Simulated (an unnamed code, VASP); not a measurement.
**Al in VASP and in the unnamed code**

File INCAR:

```
SYSTEM = Al
PREC = Accurate ; ENCUT = 520
EDIFF = 1E-6 ; ISMEAR = -1
SIGMA = 0.15 ; LREAL = .False.
LASPH = .True. ; NELM = 80
ALGO = Normal ; ISIF = 2
LWAVE = .False. ; LCHARG = .False.
GGA = PS ; NBANDS = 8
```

The input KPOINTS:

```
Automatic mesh
0
Gamma
  20 20 20
  0 0 0
```

The input POSCAR:

```
Al
1.0
    0.0000000000      1.9947529219      1.9947529219
    1.9947529219      0.0000000000      1.9947529219
    1.9947529219      1.9947529219      0.0000000000
Al
1
Direct
    0.0000000000      0.0000000000      0.0000000000
```

Input for the unnamed code:

```yaml
crystal:
  lattice:
    - [0.0, 1.9947529219, 1.9947529219]
    - [1.9947529219, 0.0, 1.9947529219]
    - [1.9947529219, 1.9947529219, 0.0]
  atoms:
    - { symbol: Al, position: [0.0, 0.0, 0.0] }
basis:
  ecutwfc: 420
kpoints:
  mp_grid: { grid: [20, 20, 20] }
hamiltonian:
  xc: pbesol
scf:
  occupations: { method: fermi_dirac, width: 0.15 }
output:
  forces: true
  stress: true
  eigenvalues: true
```

Alike in both runs: task single point; functional PBEsol; k mesh 20 × 20 × 20; occupations fermi-dirac, width 0.15 eV; no spin polarisation.

```csv
,VASP,unnamed code
version,VASP 6.6.1,unnamed code
potentials or method,"VASP PAW PBE potentials, release 64 (Al)","scalar-relativistic, plane waves, PAW"
plane-wave cutoff (eV),520,420
valence electrons in the cell,3,3
```

```tsv
	VASP	unnamed code	unnamed code less VASP
gap on the k mesh at the Fermi level (eV)	none	none	-
pressure (GPa)	1.8	1.7	-0.07
```

VASP's potentials were made for PBE, not for PBEsol. A gap of «none» marks a metal or a gap that the smearing closes.

Cost of the runs:

- unnamed code: 2 s of wall time on 1 thread of an Intel Xeon Platinum 8175M (Skylake/Cascade Lake), started by `dft run input.yaml --threads 1 --pin off --max-ram 3072MiB --backend cpu --events-out ev --progress --plain --runs-dir out`.

Each run was timed once on a host shared with other jobs, which can slow it. A time includes anything else that the run computed. The unnamed code was a development build. These times show the scale of the cost.
